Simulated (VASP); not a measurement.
A run of VASP 6.6.1 is set up as follows.

The input INCAR:

```
PREC = Accurate
ENCUT = 520
EDIFF = 1E-8
ISMEAR = 1
SIGMA = 0.1
LREAL = F
LASPH = T
NELM = 100
ALGO = Normal
ISIF = 2
LWAVE = F
LCHARG = F
GGA = PE
NBANDS = 21
IBRION = 8
NSW = 1
```

File KPOINTS:

```
regular mesh
0
Gamma
  14 14 8
```

Contents of POSCAR:

```
Ru
1.0
    2.7147894348      0.0000000000      0.0000000000
   -1.3573947174      2.3510770804      0.0000000000
    0.0000000000      0.0000000000      4.2961256859
Ru
2
Direct
    0.3333333333      0.6666666667      0.2500000000
    0.6666666667      0.3333333333      0.7500000000
```

Potentials or basis: VASP PAW PBE potentials, release 64 (Ru_pv).

Run with:

```bash
$ cat potpaw_PBE.64/Ru_pv/POTCAR > POTCAR
$ mpirun -np 1 vasp_std > vasp.out
```

Task: Predict the highest phonon frequency at Γ.

Result: 255 cm⁻¹.

Phonon frequencies in cm⁻¹ (negative: imaginary):
```
              q point        frequencies
(0.000, 0.000, 0.000)  0 0 0 169 169 255
```

Caveat: the cell stands under pressure or tension, which shifts response properties.

Run time: the PBE phonon run behind this took 8.5 min (wall time) on one MPI rank of Intel Xeon 6975P-C (Granite Rapids). The host was shared with other jobs.
